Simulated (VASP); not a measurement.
# Si2P (Pmmn) in VASP: single point with PBE

Aim: the single point of Si2P with PBE.

Program: VASP 6.6.1. These are calculated values, not measurements. Logs are shortened: lines on timing, memory, paths and dates and some standing lists are left out, and cuts for length are marked.

### Step 1. The cell of the first run

It takes space group Pmmn (No. 59, orthorhombic). Conventional cell: a = 3.328 Å, b = 5.689 Å, c = 5.162 Å, α = 90.00°, β = 90.00°, γ = 90.00°. Within 3.4 Å of Si (site symmetry m) lie 4 P at 2.47 to 3.34 Å and 6 Si at 2.57 to 3.33 Å. P (site symmetry mm2) has 8 Si at 2.47 to 3.34 Å and 6 P at 3.33 to 3.45 Å within 3.5 Å.

The cell was generated, and may not be a known phase.

### Step 2. Single point, PBE

The input, INCAR:

```
SYSTEM = Si2P
  PREC = Accurate
  ENCUT = 500
  EDIFF = 1E-6
  ISMEAR = 0
  SIGMA = 0.2
  LREAL = .False.
  LASPH = .True.
  NELM = 120
  ALGO = Normal
  ISIF = 2
  LWAVE = .False.
  LCHARG = .False.
  GGA = PE
  NBANDS = 22
  GGA_COMPAT = .False.
```

The input, KPOINTS:

```
regular mesh
0
Gamma
  4 3 3
  0 0 0
```

The input, POSCAR:

```
Si2P
1.0
    3.3282573544      0.0000000000      0.0000000000
    0.0000000000      5.6889633609      0.0000000000
    0.0000000000      0.0000000000      5.1615024593
Si P
4 2
Direct
    0.0000000000      0.7576670120      0.8107240281
    0.0000000000      0.2423329880      0.8107240281
    0.5000000000      0.7423329880      0.1892759719
    0.5000000000      0.2576670120      0.1892759719
    0.0000000000      0.0000000000      0.3996498081
    0.5000000000      0.5000000000      0.6003501919
```

Potentials or basis: VASP PAW PBE potentials, release 64 (Si, P).

Command:

```
> cat potpaw_PBE.64/Si/POTCAR potpaw_PBE.64/P/POTCAR > POTCAR
> mpirun -np 1 vasp_std > vasp.out
```

OUTCAR:

```text
SYSTEM = Si2P
   PREC = Accurate
   ENCUT = 500
   EDIFF = 1E-6
   ISMEAR = 0
   LREAL = .False.
   LASPH = .True.
   NELM = 120
   ISIF = 2
   GGA = PE

 ion  position               nearest neighbor table
   1  0.000  0.758  0.811-   6 2.47   6 2.47   5 2.53   3 2.57   3 2.57   2 2.76   2 2.93
   2  0.000  0.242  0.811-   6 2.47   6 2.47   5 2.53   4 2.57   4 2.57   1 2.76   1 2.93
   3  0.500  0.742  0.189-   5 2.47   5 2.47   6 2.53   1 2.57   1 2.57   4 2.76   4 2.93
   4  0.500  0.258  0.189-   5 2.47   5 2.47   6 2.53   2 2.57   2 2.57   3 2.76   3 2.93
   5  0.000  0.000  0.400-   3 2.47   4 2.47   3 2.47   4 2.47   1 2.53   2 2.53
   6  0.500  0.500  0.600-   1 2.47   2 2.47   1 2.47   2 2.47   3 2.53   4 2.53

  LATTYP: Found a simple orthorhombic cell.
 ALAT       =     3.3282573544
 B/A-ratio  =     1.5508123050
 C/A-ratio  =     1.7092919072

  Lattice vectors:

 A1 = (  -3.3282573544,   0.0000000000,   0.0000000000)
 A2 = (   0.0000000000,   0.0000000000,   5.1615024593)
 A3 = (   0.0000000000,   5.6889633609,   0.0000000000)

Analysis of symmetry for initial positions (statically):
=====================================================================
 Subroutine PRICEL returns:
 Original cell was already a primitive cell.

 Routine SETGRP: Setting up the symmetry group for a
 simple orthorhombic supercell.

 Subroutine GETGRP returns: Found  8 space group operations
 (whereof  4 operations were pure point group operations)
 out of a pool of  8 trial point group operations.

The static configuration has the point symmetry C_2v.
 The point group associated with its full space group is D_2h.

Analysis of symmetry for dynamics (positions and initial velocities):
=====================================================================
 Subroutine PRICEL returns:
 Original cell was already a primitive cell.

 Routine SETGRP: Setting up the symmetry group for a
 simple orthorhombic supercell.

 Subroutine GETGRP returns: Found  8 space group operations
 (whereof  4 operations were pure point group operations)
 out of a pool of  8 trial point group operations.

The dynamic configuration has the point symmetry C_2v.
 The point group associated with its full space group is D_2h.

 Subroutine INISYM returns: Found  8 space group operations
 (whereof  4 operations are pure point group operations),
 and found     1 'primitive' translations

----------------------------------------------------------------------------------------

                                     Primitive cell
[... 89 lines left out ...]
   NSW    =      0    number of steps for IOM
   IBRION =     -1    ionic relax: 0-MD 1-quasi-New 2-CG
   NFREE  =      0    steps in history (QN), initial steepest desc. (CG)
   ISIF   =      2    stress and relaxation
   ISYM   =      2    0-nonsym 1-usesym 2-fastsym
   POTIM  = 0.5000    time-step for ionic-motion
   TEBEG  =    0.0;   TEEND  =   0.0 temperature during run
   PSTRESS=    0.0 pullay stress
   NELECT =      26.0000    total number of electrons
   NUPDOWN=      -1.0000    fix difference up-down
   EMIN   =  10.00;   EMAX   =-10.00  energy-range for DOS
   EFERMI =   0.00;   METHOD = LEGACY
   ISMEAR =     0;   SIGMA  =   0.20  broadening in eV -4-tet -1-fermi 0-gaus
   EFERMI_NEDOS =   21; number of points for ismear=-14 and -15
   IALGO  =     38    algorithm
   IMIX   =      4    mixing-type and parameters
     AMIX     =   0.40;   BMIX     =  1.00
     AMIX_MAG =   1.60;   BMIX_MAG =  1.00
  volume/ion in A,a.u.               =      16.29       109.92
  Fermi-wavevector in a.u.,A,eV,Ry     =   1.052908  1.989708 15.083635  1.108616
  Thomas-Fermi vector in A             =   2.188009
   LORBIT       =      0    0 simple, 1 ext, 2 COOP (PROOUT), +10 PAW based schemes
   GGA     = PE    functional components
   LHFCALC =     F    Hartree Fock is set to
   AEXX    =    0.0000 exact exchange contribution
   IVDW    =     0    specifies the selected vdW correction
   LEPSILON=     F    determine dielectric tensor
   LRPA    =     F    only Hartree local field effects (RPA)
 non-spin polarized calculation
 Gauss-broadening in eV      SIGMA  =   0.20
  energy-cutoff  :      500.00
  volume of cell :       97.73
 maximum number of plane-waves:      2504
   NGX = 13   NGY = 21   NGZ = 19

 number of electron      26.0000000 magnetization

 Free energy of the ion-electron system (eV)
  ---------------------------------------------------
  ext. energy  EPLUGINS =         0.00000000
  ---------------------------------------------------
  free energy    TOTEN  =       -30.15978951 eV

  energy without entropy =      -30.11409873  energy(sigma->0) =      -30.13694412

 E-fermi :   8.3785     XC(G=0): -10.6224

 val. band max:        8.2564310260   @ k =   0.2500   0.3333   0.0000
 cond. band min:       8.4089183402   @ k =   0.5000   0.3333   0.3333
 fundamental gap:      0.1524873142
 Fermi energy:         8.3784508547

 k-point     1 :       0.0000    0.0000    0.0000
  band No.  band energies     occupation
      1      -6.1578      2.00000
      2      -3.2555      2.00000
      3      -1.4249      2.00000
      4      -0.0812      2.00000
      5       0.2563      2.00000
      6       3.3165      2.00000
[... 289 lines left out ...]
     21      13.5156      0.00000
     22      13.5156      0.00000

------------------------ aborting loop because EDIFF is reached ----------------------------------------

  FORCE on cell =-STRESS in cart. coord.  units (eV):
  Direction    XX          YY          ZZ          XY          YZ          ZX
  --------------------------------------------------------------------------------------
  -------------------------------------------------------------------------------------
  Total        0.0526299      0.2213175     -0.0367948      0.0000000      0.0000000      0.0000000
  in kB        0.8628138      3.6282740     -0.6032138      0.0000000      0.0000000      0.0000000
  external PRESSURE =       1.2959580 kB  Pullay stress =       0.0000000 kB

 VOLUME and BASIS-vectors are now :
 -----------------------------------------------------------------------------
  energy-cutoff  :      500.00
  volume of cell :       97.73
      direct lattice vectors                 reciprocal lattice vectors
     3.328257354  0.000000000  0.000000000     0.300457535  0.000000000  0.000000000
     0.000000000  5.688963361  0.000000000     0.000000000  0.175778949  0.000000000
     0.000000000  0.000000000  5.161502459     0.000000000  0.000000000  0.193742037

 POSITION                                       TOTAL-FORCE (eV/Angst)
 -----------------------------------------------------------------------------------
      0.00000      4.31034      4.18455        -0.000000     -0.031102      0.000768
      0.00000      1.37862      4.18455        -0.000000      0.031102      0.000768
      1.66413      4.22311      0.97695         0.000000      0.031102     -0.000768
      1.66413      1.46586      0.97695        -0.000000     -0.031102     -0.000768
      0.00000      0.00000      2.06279        -0.000000     -0.000000     -0.064652
      1.66413      2.84448      3.09871        -0.000000     -0.000000      0.064652
 -----------------------------------------------------------------------------------
    total drift:                               -0.000000      0.000000      0.000000

  FREE ENERGIE OF THE ION-ELECTRON SYSTEM (eV)
  ---------------------------------------------------
  free  energy   TOTEN  =       -30.1597895082 eV

  energy  without entropy=      -30.1140987271  energy(sigma->0) =      -30.13694412
```

OSZICAR:

```text
N       E                     dE             d eps       ncg     rms          rms(c)
DAV:   1     0.573790122199E+02    0.57379E+02   -0.10564E+04   528   0.985E+02
DAV:   2    -0.261500399376E+02   -0.83529E+02   -0.79723E+02   666   0.150E+02
DAV:   3    -0.302950738890E+02   -0.41450E+01   -0.40923E+01   700   0.306E+01
DAV:   4    -0.303431375185E+02   -0.48064E-01   -0.48025E-01   686   0.391E+00
DAV:   5    -0.303436920071E+02   -0.55449E-03   -0.55441E-03   684   0.422E-01    0.821E+00
DAV:   6    -0.301992268694E+02    0.14447E+00   -0.17370E-01   654   0.172E+00    0.483E+00
DAV:   7    -0.301620649827E+02    0.37162E-01   -0.12650E-01   678   0.150E+00    0.607E-01
DAV:   8    -0.301596807470E+02    0.23842E-02   -0.16965E-02   618   0.621E-01    0.269E-01
DAV:   9    -0.301597479318E+02   -0.67185E-04   -0.13861E-03   660   0.176E-01    0.122E-01
DAV:  10    -0.301597792607E+02   -0.31329E-04   -0.90469E-05   668   0.500E-02    0.426E-02
DAV:  11    -0.301597897733E+02   -0.10513E-04   -0.26515E-05   680   0.278E-02    0.118E-02
DAV:  12    -0.301597895082E+02    0.26501E-06   -0.18870E-06   422   0.749E-03
   1 F= -.30159790E+02 E0= -.30136944E+02  d E =-.456908E-01
```

stdout:

```text
POSCAR found type information on POSCAR SiP
 POSCAR found :  2 types and       6 ions
 scaLAPACK will be used
 LDA part: xc-table for (Slater+PW92), standard interpolation
 POSCAR, INCAR and KPOINTS ok, starting setup
 FFT: planning ... GRIDC
 FFT: planning ... GRID_SOFT
 FFT: planning ... GRID
 WAVECAR not read
 entering main loop
```

It took 18 s on 1 thread of Intel Xeon (Emerald Rapids), shared host; peak memory 0.19 GiB.

Results:

```yaml
Free_energy: -30.1598 eV
Pressure: 0.1 GPa
Largest_force: 0.065 eV/Å
Band_gap_on_the_k_mesh: zero (bands 13 and 14 overlap by 2.92 eV)
```

Forces in eV/Å, atoms in the order of the input:
```
Si   0.000 -0.031  0.001
Si   0.000  0.031  0.001
Si   0.000  0.031 -0.001
Si   0.000 -0.031 -0.001
P    0.000  0.000 -0.065
P    0.000  0.000  0.065
```

Levels at points of the mesh, in eV from the Fermi level:
```tsv
k point	band 11	band 12	band 13	band 14	band 15	band 16
(0.00, 0.00, 0.00)	-0.54	0.48	0.88	1.51	2.60	2.99
(0.50, 0.00, 0.00)	-1.95	-1.95	-1.46	-1.46	0.12	0.12
```

Caveat: the k points lie up to 0.47 Å⁻¹ apart, too coarse for converged energies and pressures of a metal.

The gap in the log of VASP goes by the Fermi energy; the results here count the filled bands.